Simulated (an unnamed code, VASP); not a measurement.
One calculation of Ti3Pt, two programs

```
Ti Pt
1.0
     2.62098    0.00000    0.00000
     0.00000    2.62098    0.00000
     0.00000    0.00000    8.62720
Ti Pt
3 1
Direct
  0.50000 0.50000 0.73428
  0.00000 0.00000 0.50000
  0.50000 0.50000 0.26572
  0.00000 0.00000 0.00000
```

Alike in both runs: task single point; functional PBE; k mesh 6 × 6 × 2; occupations gaussian, width 0.1 eV; no spin polarisation.

```csv
,VASP,unnamed code
version,VASP 6.6.1,unnamed code
potentials or method,"VASP PAW PBE potentials, release 64 (Ti_sv, Pt)","scalar-relativistic, plane waves, PAW"
plane-wave cutoff (eV),500,420
valence electrons in the cell,46,54
```

```csv
,VASP,unnamed code,unnamed code less VASP
gap on the k mesh at the Fermi level (eV),none,none,-
pressure (GPa),19.2,19.8,+0.61
"traceless stress, the component that is largest in VASP (GPa)",-16.37,-16.39,-0.022
rms of the force components (eV/Å),0.797,0.806,+0.0093
```

Atom by atom the forces differ by 0.009 eV/Å (rms over components). A gap of «none» marks a metal or a gap that the smearing closes. The functional is the same, so the differences come from potentials, cutoffs and numerics. VASP's potentials hold 46 valence electrons a cell and the unnamed code's 54, so a difference there can come from the potentials and not from the codes.

The k mesh is coarse, so the values compare programs but aren't converged. Spin-orbit coupling is off throughout.

Run times:

|  | VASP | unnamed code |
| --- | --- | --- |
| wall time | not given | 1.4 s |
| run on | 1 core | 1 thread |
| processor | AMD EPYC (Zen 3) | Intel Xeon 6975P-C (Granite Rapids) |
| launch command | `mpirun -np 1 vasp_std > vasp.out` | `dft run input.yaml --threads 1 --pin off --max-ram 2560MiB --backend cpu --events-out ev --progress --plain --runs-dir out` |

Each time is that of a single run on a host shared with other jobs, which can slow it. A run may also have computed things that aren't shown. The unnamed code was a development build. These times show the scale of the cost.
